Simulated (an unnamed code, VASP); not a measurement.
## Two plane-wave programs on La3ScAs4

Contents of INCAR:

```
SYSTEM = La3ScAs4
PREC     = Accurate       ! precision mode
ENCUT    = 520            ! plane-wave cutoff, eV
EDIFF    = 1E-6           ! SCF threshold, eV
ISMEAR   = -1             ! smearing method
SIGMA    = 0.02           ! smearing width, eV
LREAL    = .FALSE.        ! projectors in reciprocal space
LASPH    = .TRUE.         ! aspherical terms in the spheres
NELM     = 60             ! most SCF steps
ALGO     = Normal         ! electronic algorithm
ISIF     = 2              ! what is computed and relaxed
LWAVE    = .FALSE.        ! write WAVECAR
LCHARG   = .TRUE.         ! write CHGCAR
GGA      = PE             ! functional
LELF     = .TRUE.         ! ELF
LVHAR    = .TRUE.       
NBANDS   = 42             ! bands
```

File KPOINTS:

```
regular mesh
0
G
  4 4 4
  0 0 0
```

POSCAR

```
La3ScAs4
1.0
    6.1782180147      0.0000000000      0.0000000000
    0.0000000000      6.1782180147      0.0000000000
    0.0000000000      0.0000000000      6.1782180147
Sc As La
1 4 3
Direct
    0.0000000000      0.0000000000      0.0000000000
    0.5000000000      0.5000000000      0.5000000000
    0.0000000000      0.0000000000      0.5000000000
    0.0000000000      0.5000000000      0.0000000000
    0.5000000000      0.0000000000      0.0000000000
    0.5000000000      0.5000000000      0.0000000000
    0.5000000000      0.0000000000      0.5000000000
    0.0000000000      0.5000000000      0.5000000000
```

Input for the unnamed code:

```yaml
crystal:
  lattice:
    - [6.1782180147, 0.0, 0.0]
    - [0.0, 6.1782180147, 0.0]
    - [0.0, 0.0, 6.1782180147]
  atoms:
    - { symbol: Sc, position: [0.0, 0.0, 0.0] }
    - { symbol: As, position: [0.5, 0.5, 0.5] }
    - { symbol: La, position: [0.5, 0.5, 0.0] }
    - { symbol: As, position: [0.0, 0.0, 0.5] }
    - { symbol: La, position: [0.5, 0.0, 0.5] }
    - { symbol: As, position: [0.0, 0.5, 0.0] }
    - { symbol: La, position: [0.0, 0.5, 0.5] }
    - { symbol: As, position: [0.5, 0.0, 0.0] }
kpoints:
  mp_grid: { grid: [4, 4, 4] }
hamiltonian:
  xc: pbe
scf:
  occupations: { method: fermi_dirac, width: 0.02 }
  n_extra_bands: 6
output:
  forces: true
  stress: true
  eigenvalues: true
```

Alike in both runs: task single point; functional PBE; k mesh 4 × 4 × 4; occupations fermi-dirac, width 0.02 eV; no spin polarisation.

```csv
,VASP,unnamed code
version,VASP 6.6.1,unnamed code
potentials or method,"VASP PAW PBE potentials, release 64 (Sc_sv, As, La)","plane waves, PAW"
plane-wave cutoff (eV),520,420
valence electrons in the cell,64,104
```

|  | VASP | unnamed code | unnamed code less VASP |
| --- | --- | --- | --- |
| pressure (GPa) | -3.5 | -3.5 | +0.02 |

VASP's potentials hold 64 valence electrons a cell and the unnamed code's 104, so a difference there can come from the potentials and not from the codes.

Neither program's run includes spin-orbit coupling.

Time and hardware:

|  | unnamed code | VASP |
| --- | --- | --- |
| wall time | 5.8 s | not given |
| run on | 2 threads | 1 core |
| processor | Arm Neoverse V1 | Intel Xeon 8259CL |
| launch command | `dft run input.yaml --threads 2 --pin off --max-ram 3686MiB --backend cpu --events-out ev --progress --plain --runs-dir out` | `mpirun -np 1 vasp_std > vasp.out` |

Each run was timed once on a host shared with other jobs, which can slow it. A run may also have computed things that aren't shown. The unnamed code was a development build.
